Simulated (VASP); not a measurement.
Set up this calculation in VASP 6.6.1, as the native input.

```yaml
Task: electric field gradients
Functional: r2SCAN
Potentials_or_basis: VASP PAW PBE potentials, release 64 (Si, O)
Cutoff: 520 eV
k_mesh: 4 × 4 × 4
Occupations: fermi-dirac, width 0.02 eV
Spin: no spin polarisation
Dipole_correction: no
Further_INCAR_settings: LREAL = Auto; ALGO = Normal; EDIFF = 1e-08; NBANDS = 82
```

The system is SiO2.

```xyz
24
Lattice="7.1600 0.0000 0.0000 0.0000 7.1600 0.0000 0.0000 0.0000 7.1600" Properties=species:S:1:pos:R:3 pbc="T T T"
Si    2.0099    2.0099    2.0099
Si    1.5701    5.1501    5.5899
Si    5.5899    1.5701    5.1501
Si    5.1501    5.5899    1.5701
Si    7.3074    7.3074    7.3074
Si    3.4326   -0.1474    3.7274
Si    3.7274    3.4326   -0.1474
Si   -0.1474    3.7274    3.4326
O     1.0779    1.0779    1.0779
O     2.5021    6.0821    4.6579
O     4.6579    2.5021    6.0821
O     6.0821    4.6579    2.5021
O     4.5811    4.7369    0.3110
O     6.1589    2.4231    3.8910
O     1.0011    6.0031    6.8490
O     2.5789    1.1569    3.2690
O     0.3110    4.5811    4.7369
O     3.8910    6.1589    2.4231
O     6.8490    1.0011    6.0031
O     3.2690    2.5789    1.1569
O     4.7369    0.3110    4.5811
O     2.4231    3.8910    6.1589
O     6.0031    6.8490    1.0011
O     1.1569    3.2690    2.5789
```

One way to write it, as run:

POSCAR

```
SiO2
1.0
    7.1600000000      0.0000000000      0.0000000000
    0.0000000000      7.1600000000      0.0000000000
    0.0000000000      0.0000000000      7.1600000000
Si O
8 16
Direct
    0.2807082821      0.2807082821      0.2807082821
    0.2192917179      0.7192917179      0.7807082821
    0.7807082821      0.2192917179      0.7192917179
    0.7192917179      0.7807082821      0.2192917179
    1.0205837188      1.0205837188      1.0205837188
    0.4794162812     -0.0205837188      0.5205837188
    0.5205837188      0.4794162812     -0.0205837188
   -0.0205837188      0.5205837188      0.4794162812
    0.1505389581      0.1505389581      0.1505389581
    0.3494610419      0.8494610419      0.6505389581
    0.6505389581      0.3494610419      0.8494610419
    0.8494610419      0.6505389581      0.3494610419
    0.6398190185      0.6615813720      0.0434329365
    0.8601809815      0.3384186280      0.5434329365
    0.1398190185      0.8384186280      0.9565670635
    0.3601809815      0.1615813720      0.4565670635
    0.0434329365      0.6398190185      0.6615813720
    0.5434329365      0.8601809815      0.3384186280
    0.9565670635      0.1398190185      0.8384186280
    0.4565670635      0.3601809815      0.1615813720
    0.6615813720      0.0434329365      0.6398190185
    0.3384186280      0.5434329365      0.8601809815
    0.8384186280      0.9565670635      0.1398190185
    0.1615813720      0.4565670635      0.3601809815
```

INCAR.step1

```
PREC = Accurate
ENCUT = 520
ISMEAR = -1
SIGMA = 0.02
LREAL = Auto
LASPH = T
NELM = 60
NBANDS = 82
GGA = PE
ALGO = Normal
EDIFF = 1E-4
LWAVE = T
LCHARG = F
```

INCAR.step2

```
PREC = Accurate
ENCUT = 520
EDIFF = 1E-8
ISMEAR = -1
SIGMA = 0.02
LREAL = Auto
LASPH = T
NELM = 60
ALGO = Normal
ISIF = 2
LWAVE = F
LCHARG = F
METAGGA = R2SCAN
LMIXTAU = T
LEFG = T
NBANDS = 82
ISTART = 1
```

KPOINTS

```
Automatic mesh
0
Gamma
  4 4 4
```

Potentials or basis: VASP PAW PBE potentials, release 64 (Si, O).

The run is started by

```console
$ cat potpaw_PBE.64/Si/POTCAR potpaw_PBE.64/O/POTCAR > POTCAR
$ cp INCAR.step1 INCAR
$ mpirun -np 1 vasp_std > vasp.out
$ cp INCAR.step2 INCAR
$ mpirun -np 1 vasp_std > vasp.out
```

Results of the run:

The pressure is -3.4 GPa. The largest force is 0.255 eV/Å and the band gap on the k mesh is 6.29 eV. The largest electric field gradient by atom is Si +3.9, -1.6 (each value once); O +99.0, +90.8 (each value once) V/Å².

Caveat: the cell stands under tension; without QUAD_EFG the Cq values of the log hold for a quadrupole moment of 1 mb, not for the nuclei; the PAW data sets were made with another functional, which shifts forces and pressure a little.

It took 17 min on 1 thread of Intel(R) Xeon(R) 6975P-C (Granite Rapids) (shared host), peak memory 0.5 GiB.
